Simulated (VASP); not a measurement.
Input of a VASP 6.6.1 run:

The input INCAR:

```
PREC = Accurate ; ENCUT = 500
EDIFF = 1E-6 ; ISMEAR = -1
SIGMA = 0.06122561905347299 ; LREAL = False
LASPH = True ; NELM = 120
ALGO = Normal ; ISIF = 2
LWAVE = False ; LCHARG = True
GGA = PE ; LELF = True
LVHAR = True ; NBANDS = 12
GGA_COMPAT = False
```

Contents of KPOINTS:

```
Automatic mesh
0
Gamma
  26 26 26
```

Contents of POSCAR:

```
Cr
1.0
    0.0000000000      1.8355820678      1.8355820678
    1.8355820678      0.0000000000      1.8355820678
    1.8355820678      1.8355820678      0.0000000000
Cr
1
Direct
    0.0000000000      0.0000000000      0.0000000000
```

Potentials or basis: VASP PAW PBE potentials, release 64 (Cr_pv).

Command:

```bash
$ cat potpaw_PBE.64/Cr_pv/POTCAR > POTCAR
$ mpirun -np 1 vasp_std > vasp.out
```

Task: Estimate the band gap on the k mesh.

Result: Zero (bands 6 and 7 overlap by 2.76 eV).

Task: Estimate the pressure.

Result: -9.2 GPa.

Caveat: the cell stands under tension; the run has no spin polarisation. Spin polarisation is off, so any magnetic state and its effect on volume and gap are missing.

Run time: the PBE single point behind this needed 30 s (wall time) on one MPI rank of Intel Xeon 6975P-C (Granite Rapids). The host was shared, so the time is rough.
